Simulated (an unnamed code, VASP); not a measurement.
**ZrS2: VASP beside the unnamed code**

```
Zr S
1.0
     3.68782   -0.05330    0.02845
    -1.89007    3.27856    0.01284
     0.04655    0.05114    5.99622
Zr S
1 2
Direct
  0.95336 0.98053 0.99040
  0.71437 0.35863 0.77714
  0.35921 0.64274 0.24512
```

Alike in both runs: task single point; functional PBE; k mesh 4 × 4 × 2; no spin polarisation.

|  | VASP | unnamed code |
| --- | --- | --- |
| version | VASP 6.6.1 | unnamed code |
| potentials or method | VASP PAW PBE potentials, release 64 (Zr_sv, S), cutoff 500 eV | plane waves, PAW |
| occupations | gaussian, width 0.01 eV | fixed |
| valence electrons in the cell | 24 | 24 |

The unnamed code gave:

| Property | Result |
| --- | --- |
| pressure (GPa) | 3.5 |
| traceless stress, the component that is largest in VASP (GPa) | 1.38 |
| rms of the force components (eV/Å) | 0.796 |

Task: Which values does VASP return?

Result: Pressure (GPa): 3.5; traceless stress, the component that is largest in VASP (GPa): 1.40; rms of the force components (eV/Å): 0.798.

Atom by atom the forces differ by 0.004 eV/Å (rms over components). The unnamed code's warnings: stress scf threshold loose.

The k mesh is coarse, so the values compare programs but aren't converged.
